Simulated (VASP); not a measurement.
# Ru (P6_3/mmc) in VASP: single point with PBEsol

Aim: the single point of Ru with PBEsol.

Everything below comes from runs of VASP 6.6.1. Logs are shortened: lines on timing, memory, paths and dates and some standing lists are left out, and cuts for length are marked.

**1. The cell of the first run**

It takes space group P6_3/mmc (No. 194, hexagonal). The conventional cell has a = 2.690 Å, b = 2.690 Å, c = 4.250 Å, α = 90.00°, β = 90.00°, γ = 120.00°. Within 3.5 Å of Ru (site symmetry -6m2) lie 12 Ru at 2.63 to 2.69 Å.

**2. Single point, PBEsol**

Contents of INCAR:

```
SYSTEM = Ru
ALGO = Normal
EDIFF = 1E-6
ENCUT = 500
GGA = PS
GGA_COMPAT = .FALSE.
ISIF = 2
ISMEAR = 0
LASPH = .TRUE.
LCHARG = .TRUE.
LELF = .TRUE.
LREAL = .FALSE.
LVHAR = .TRUE.
LWAVE = .FALSE.
NBANDS = 21
NELM = 120
PREC = Accurate
SIGMA = 0.1
```

Contents of KPOINTS:

```
k-points
0
G
  9 9 4
  0 0 0
```

Contents of POSCAR:

```
Ru
1.0
    2.6900000000      0.0000000000      0.0000000000
   -1.3450000000      2.3296083000      0.0000000000
    0.0000000000      0.0000000000      4.2500000000
Ru
2
Direct
    0.3333333000      0.6666667000      0.2500000000
    0.6666667000      0.3333333000      0.7500000000
```

Potentials or basis: VASP PAW PBE potentials, release 64 (Ru_pv).

Command:

```
$ cat potpaw_PBE.64/Ru_pv/POTCAR > POTCAR
$ mpirun -np 1 vasp_std > vasp.out
```

OUTCAR:

```text
SYSTEM = Ru
   EDIFF = 1E-6
   ENCUT = 500
   GGA = PS
   ISIF = 2
   ISMEAR = 0
   LASPH = .TRUE.
   LREAL = .FALSE.
   NELM = 120
   PREC = Accurate

 ion  position               nearest neighbor table
   1  0.333  0.667  0.250-   2 2.63   2 2.63   2 2.63   2 2.63   2 2.63   2 2.63
   2  0.667  0.333  0.750-   1 2.63   1 2.63   1 2.63   1 2.63   1 2.63   1 2.63

  LATTYP: Found a hexagonal cell.
 ALAT       =     2.6900000000
 C/A-ratio  =     1.5799256506

  Lattice vectors:

 A1 = (   2.6900000000,   0.0000000000,   0.0000000000)
 A2 = (  -1.3450000000,   2.3296083000,   0.0000000000)
 A3 = (   0.0000000000,   0.0000000000,   4.2500000000)

Analysis of symmetry for initial positions (statically):
=====================================================================
 Subroutine PRICEL returns:
 Original cell was already a primitive cell.

 Routine SETGRP: Setting up the symmetry group for a
 hexagonal supercell.

 Subroutine GETGRP returns: Found 24 space group operations
 (whereof 12 operations were pure point group operations)
 out of a pool of 24 trial point group operations.

The static configuration has the point symmetry D_3d.
 The point group associated with its full space group is D_6h.

Analysis of symmetry for dynamics (positions and initial velocities):
=====================================================================
 Subroutine PRICEL returns:
 Original cell was already a primitive cell.

 Routine SETGRP: Setting up the symmetry group for a
 hexagonal supercell.

 Subroutine GETGRP returns: Found 24 space group operations
 (whereof 12 operations were pure point group operations)
 out of a pool of 24 trial point group operations.

The dynamic configuration has the point symmetry D_3d.
 The point group associated with its full space group is D_6h.

 Subroutine INISYM returns: Found 24 space group operations
 (whereof 12 operations are pure point group operations),
 and found     1 'primitive' translations

----------------------------------------------------------------------------------------

                                     Primitive cell

  volume of cell :      26.6332

  direct lattice vectors                    reciprocal lattice vectors
     2.690000000  0.000000000  0.000000000     0.371747212  0.214628356  0.000000000
    -1.345000000  2.329608300  0.000000000     0.000000000  0.429256712  0.000000000
     0.000000000  0.000000000  4.250000000     0.000000000  0.000000000  0.235294118

  length of vectors
     2.690000000  2.689999969  4.250000000     0.429256707  0.429256712  0.235294118

  position of ions in fractional coordinates (direct lattice)
     0.333333300  0.666666700  0.250000000
     0.666666700  0.333333300  0.750000000

  ion indices of the primitive-cell ions
   primitive index   ion index
                 1           1
                 2           2

----------------------------------------------------------------------------------------

 KPOINTS: k-points

Automatic generation of k-mesh.
 Grid dimensions read from file:
 generate k-points for:    9    9    4

 Generating k-lattice:

  Cartesian coordinates                     Fractional coordinates (reciprocal lattice)
     0.041305246  0.023847595  0.000000000     0.111111111 -0.000000000  0.000000000
     0.000000000  0.047695190  0.000000000     0.000000000  0.111111111  0.000000000
     0.000000000  0.000000000  0.058823529     0.000000000  0.000000000  0.250000000

  Length of vectors
     0.047695190  0.047695190  0.058823529

  Shift w.r.t. Gamma in fractional coordinates (k-lattice)
     0.000000000  0.000000000  0.000000000

 Subroutine IBZKPT returns following result:
 ===========================================

 Found     36 irreducible k-points:

 Following reciprocal coordinates:
            Coordinates               Weight
  0.000000  0.000000  0.000000      1.000000
  0.111111 -0.000000  0.000000      6.000000
  0.222222 -0.000000  0.000000      6.000000
  0.333333 -0.000000  0.000000      6.000000
  0.444444 -0.000000  0.000000      6.000000
  0.111111  0.111111  0.000000      6.000000
[... 16 lines left out ...]
  0.333333  0.222222  0.250000     24.000000
  0.333333  0.333333  0.250000      4.000000
 [... further k-points ...]
   k-points           NKPTS =     36   k-points in BZ     NKDIM =     36   number of bands    NBANDS=     21
   number of dos      NEDOS =    301   number of ions     NIONS =      2
   total plane-waves  NPLWV =  12800
   dimension x,y,z NGX =    20 NGY =   20 NGZ =   32
   dimension x,y,z NGXF=    40 NGYF=   40 NGZF=   64
   ions per type =               2
   NGX,Y,Z   is equivalent  to a cutoff of  12.36, 12.36, 12.52 a.u.
   NGXF,Y,Z  is equivalent  to a cutoff of  24.72, 24.72, 25.03 a.u.
 SYSTEM =  Ru
   PREC   = accura    normal or accurate (medium, high low for compatibility)
   ISTART =      0    job   : 0-new  1-cont  2-samecut
   ICHARG =      2    charge: 1-file 2-atom 10-const
   ISPIN  =      1    spin polarized calculation?
   LNONCOLLINEAR =      F non collinear calculations
   LSORBIT =      F    spin-orbit coupling
   LASPH  =      T    aspherical Exc in radial PAW
   ENCUT  =  500.0 eV  36.75 Ry    6.06 a.u.   4.90  4.90  7.75*2*pi/ulx,y,z
   NELM   =    120;   NELMIN=  2; NELMDL= -5     # of ELM steps
   EDIFF  = 0.1E-05   stopping-criterion for ELM
   LREAL  =      F    real-space projection
   EDIFFG = 0.1E-04   stopping-criterion for IOM
   NSW    =      0    number of steps for IOM
   IBRION =     -1    ionic relax: 0-MD 1-quasi-New 2-CG
   NFREE  =      0    steps in history (QN), initial steepest desc. (CG)
   ISIF   =      2    stress and relaxation
   ISYM   =      2    0-nonsym 1-usesym 2-fastsym
   POTIM  = 0.5000    time-step for ionic-motion
   TEBEG  =    0.0;   TEEND  =   0.0 temperature during run
   PSTRESS=    0.0 pullay stress
   NELECT =      28.0000    total number of electrons
   NUPDOWN=      -1.0000    fix difference up-down
   EMIN   =  10.00;   EMAX   =-10.00  energy-range for DOS
   EFERMI =   0.00;   METHOD = LEGACY
   ISMEAR =     0;   SIGMA  =   0.10  broadening in eV -4-tet -1-fermi 0-gaus
   EFERMI_NEDOS =   21; number of points for ismear=-14 and -15
   IALGO  =     38    algorithm
   IMIX   =      4    mixing-type and parameters
     AMIX     =   0.40;   BMIX     =  1.00
     AMIX_MAG =   1.60;   BMIX_MAG =  1.00
  volume/ion in A,a.u.               =      13.32        89.87
  Fermi-wavevector in a.u.,A,eV,Ry     =   1.664637  3.145707 37.701953  2.771015
  Thomas-Fermi vector in A             =   2.751146
   LORBIT       =      0    0 simple, 1 ext, 2 COOP (PROOUT), +10 PAW based schemes
   GGA     = PS    functional components
   LHFCALC =     F    Hartree Fock is set to
   AEXX    =    0.0000 exact exchange contribution
   IVDW    =     0    specifies the selected vdW correction
   LEPSILON=     F    determine dielectric tensor
   LRPA    =     F    only Hartree local field effects (RPA)
 non-spin polarized calculation
 Gauss-broadening in eV      SIGMA  =   0.10
  energy-cutoff  :      500.00
  volume of cell :       26.63
 maximum number of plane-waves:       699
 NGX is ok and might be reduce to    20

 number of electron      27.9999997 magnetization

 Free energy of the ion-electron system (eV)
  ---------------------------------------------------
  ext. energy  EPLUGINS =         0.00000000
  ---------------------------------------------------
  free energy    TOTEN  =       -20.33531743 eV

  energy without entropy =      -20.32444716  energy(sigma->0) =      -20.32988229

 E-fermi :  13.2365     XC(G=0): -14.4013

 val. band max:       13.1023140710   @ k =   0.3333  -0.0000   0.2500
 cond. band min:      13.2410648441   @ k =   0.3333   0.3333   0.2500
 fundamental gap:      0.1387507732
 Fermi energy:        13.2365134959

 k-point     1 :       0.0000    0.0000    0.0000
  band No.  band energies     occupation
      1     -30.6355      2.00000
      2     -29.6209      2.00000
      3     -29.6209      2.00000
      4     -29.4378      2.00000
      5     -29.4378      2.00000
      6     -29.4061      2.00000
[... 13 lines left out ...]
     20      23.3062      0.00000
     21      23.6331      0.00000

 k-point     2 :       0.1111   -0.0000    0.0000
  band No.  band energies     occupation
      1     -30.5909      2.00000
      2     -29.7146      2.00000
      3     -29.6524      2.00000
      4     -29.5351      2.00000
      5     -29.4506      2.00000
      6     -29.4272      2.00000
[... 13 lines left out ...]
     20      23.3062      0.00000
     21      23.5679      0.00000

 k-point     3 :       0.2222   -0.0000    0.0000
  band No.  band energies     occupation
      1     -30.4678      2.00000
      2     -29.9518      2.00000
      3     -29.7729      2.00000
      4     -29.7282      2.00000
      5     -29.4906      2.00000
      6     -29.4862      2.00000
[... 13 lines left out ...]
     20      23.3059      0.00000
     21      23.4048      0.00000

 k-point     4 :       0.3333   -0.0000    0.0000
  band No.  band energies     occupation
      1     -30.2982      2.00000
      2     -30.2210      2.00000
      3     -30.0299      2.00000
      4     -29.8099      2.00000
      5     -29.5919      2.00000
      6     -29.5300      2.00000
[... 13 lines left out ...]
     20      23.3046      0.00000
     21      23.3184      0.00000

 k-point     5 :       0.4444   -0.0000    0.0000
  band No.  band energies     occupation
      1     -30.3957      2.00000
      2     -30.1911      2.00000
      3     -30.1460      2.00000
      4     -29.8614      2.00000
      5     -29.6991      2.00000
      6     -29.5597      2.00000
[... 13 lines left out ...]
     20      23.3042      0.00000
     21      24.0887      0.00000
[... 382 lines left out ...]
     20      23.2989      0.00000
     21      24.1452      0.00000

 k-point    22 :       0.2222    0.2222    0.2500
  band No.  band energies     occupation
      1     -30.3582      2.00000
      2     -30.2446      2.00000
      3     -29.9216      2.00000
      4     -29.9127      2.00000
      5     -29.7116      2.00000
      6     -29.5894      2.00000
[... 13 lines left out ...]
     20      23.3044      0.00000
     21      25.1732      0.00000

 k-point    23 :       0.3333    0.2222    0.2500
  band No.  band energies     occupation
      1     -30.3801      2.00000
      2     -30.2846      2.00000
      3     -30.0706      2.00000
      4     -29.8680      2.00000
      5     -29.7768      2.00000
      6     -29.6451      2.00000
[... 13 lines left out ...]
     20      23.3009      0.00000
     21      23.8384      0.00000

 k-point    24 :       0.3333    0.3333    0.2500
  band No.  band energies     occupation
      1     -30.2681      2.00000
      2     -30.2681      2.00000
      3     -30.2176      2.00000
      4     -29.9392      2.00000
      5     -29.7179      2.00000
      6     -29.7179      2.00000
[... 13 lines left out ...]
     20      23.3052      0.00000
     21      23.3052      0.00000

 [... further k-points ...]

------------------------ aborting loop because EDIFF is reached ----------------------------------------

  FORCE on cell =-STRESS in cart. coord.  units (eV):
  Direction    XX          YY          ZZ          XY          YZ          ZX
  --------------------------------------------------------------------------------------
  -------------------------------------------------------------------------------------
  Total        0.1442307      0.1442307     -0.1787581     -0.0000000      0.0000000     -0.0000000
  in kB        8.6764925      8.6764922    -10.7535586     -0.0000000      0.0000000     -0.0000000
  external PRESSURE =       2.1998087 kB  Pullay stress =       0.0000000 kB

 VOLUME and BASIS-vectors are now :
 -----------------------------------------------------------------------------
  energy-cutoff  :      500.00
  volume of cell :       26.63
      direct lattice vectors                 reciprocal lattice vectors
     2.690000000  0.000000000  0.000000000     0.371747212  0.214628356  0.000000000
    -1.345000000  2.329608300  0.000000000     0.000000000  0.429256712  0.000000000
     0.000000000  0.000000000  4.250000000     0.000000000  0.000000000  0.235294118

 POSITION                                       TOTAL-FORCE (eV/Angst)
 -----------------------------------------------------------------------------------
     -0.00000      1.55307      1.06250        -0.000000      0.000000      0.000000
      1.34500      0.77654      3.18750         0.000000     -0.000000      0.000000
 -----------------------------------------------------------------------------------
    total drift:                               -0.000043      0.000025     -0.000004

  FREE ENERGIE OF THE ION-ELECTRON SYSTEM (eV)
  ---------------------------------------------------
  free  energy   TOTEN  =       -20.3353174295 eV

  energy  without entropy=      -20.3244471594  energy(sigma->0) =      -20.32988229
```

Run time: 18 s. Hardware: 1 thread of Intel Xeon 8481C, shared host; peak memory 0.14 GiB.

What came out:

| Property | Result |
| --- | --- |
| Free energy | -20.3353 eV |
| Pressure | 0.2 GPa |
| Band gap on the k mesh | zero (bands 14 and 15 overlap by 3.15 eV) |

Levels at points of the mesh, in eV from the Fermi level:
| k point | band 10 | band 11 | band 12 | band 13 | band 14 | band 15 | band 16 | band 17 | band 18 | band 19 |
| --- | --- | --- | --- | --- | --- | --- | --- | --- | --- | --- |
| (0.00, 0.00, 0.00) | -2.86 | -2.67 | -2.15 | -2.15 | -1.63 | -1.63 | 1.04 | 1.04 | 1.09 | 10.03 |
| (0.00, 0.00, 0.50) | -3.04 | -3.04 | -3.04 | -2.98 | -2.98 | 0.39 | 0.39 | 0.39 | 0.39 | 10.07 |

Caveat: the k points lie up to 0.37 Å⁻¹ apart, too coarse for converged energies and pressures of a metal; the PAW data sets were made with another functional, which shifts forces and pressure a little.

The gap in the log of VASP goes by the Fermi energy; the results here count the filled bands.